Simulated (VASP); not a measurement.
GeSO, 3 atoms in the cell. The cell holds a slab with vacuum, 3 atoms: a = 3.158 Å, b = 3.158 Å, c = 28.653 Å, α = 90.00°, β = 90.00°, γ = 120.00°. 

```yaml
Program: VASP 6.6.1
Task: single point
Functional: r2SCAN
Potentials_or_basis: VASP PAW PBE potentials, release 64 (Ge_d, O, S)
Cutoff: 520 eV
k_mesh: 12 × 12 × 1
Occupations: gaussian, width 0.01 eV
Spin: no spin polarisation
Dipole_correction: yes
Further_INCAR_settings: ALGO = Normal; EDIFF = 1e-07; NBANDS = 20
```

Potentials or basis: VASP PAW PBE potentials, release 64 (Ge_d, O, S).

The run is started by

```sh
$ cat potpaw_PBE.64/Ge_d/POTCAR potpaw_PBE.64/O/POTCAR potpaw_PBE.64/S/POTCAR > POTCAR
$ cp INCAR.step1 INCAR
$ mpirun -np 1 vasp_std > vasp.out
$ cp INCAR.step2 INCAR
$ mpirun -np 1 vasp_std > vasp.out
```

Hardware: 1 thread of Intel(R) Xeon(R) 6975P-C (Granite Rapids), with other jobs on the host.

Q: How long does it take, and how much memory?

A: It took 5.1 min on 1 thread of Intel(R) Xeon(R) 6975P-C (Granite Rapids) (shared host), peak memory 0.44 GiB. Counts: k points 19.
